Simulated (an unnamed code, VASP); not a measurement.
HfS2: VASP beside the unnamed code

```
Hf S
1.0
     3.69100    0.00000    0.00000
    -1.84550    3.19650    0.00000
     0.00000    0.00000   32.00000
Hf S
1 2
Cartesian
  0.0000 0.0000 16.0000
  0.0000 2.1310 17.4935
  1.8455 1.0655 14.5065
```

Alike in both runs: task single point; functional PBE; dispersion D3(BJ); k mesh 9 × 9 × 1; occupations gaussian, width 0.02 eV; no spin polarisation.

```csv
,VASP,unnamed code
version,VASP 6.6.1,unnamed code
potentials or method,"VASP PAW PBE potentials, release 64 (Hf_pv, S), cutoff 400 eV","scalar-relativistic, plane waves, PAW"
valence electrons in the cell,22,38
```

```csv
,VASP,unnamed code,unnamed code less VASP
gap on the k mesh at the Fermi level (eV),1.28,1.27,-0.007
least direct gap on the mesh (eV),2.08,2.07,-0.009
rms of the force components (eV/Å),0.397,0.367,-0.0299
```

Atom by atom the forces differ by 0.030 eV/Å (rms over components). VASP's potentials hold 22 valence electrons a cell and the unnamed code's 38, so a difference there can come from the potentials and not from the codes.

Neither program's run includes spin-orbit coupling.

Run times:

- unnamed code: 8.3 s of wall time on 1 thread of an Arm Neoverse V2, started by `dft run input.yaml --threads 1 --pin off --max-ram 3072MiB --backend cpu --events-out ev --progress --plain --runs-dir out`.

Each run was timed once on a shared host, so it is rough. A run may also have computed things that aren't shown. The unnamed code was a development build. These times show the scale of the cost.
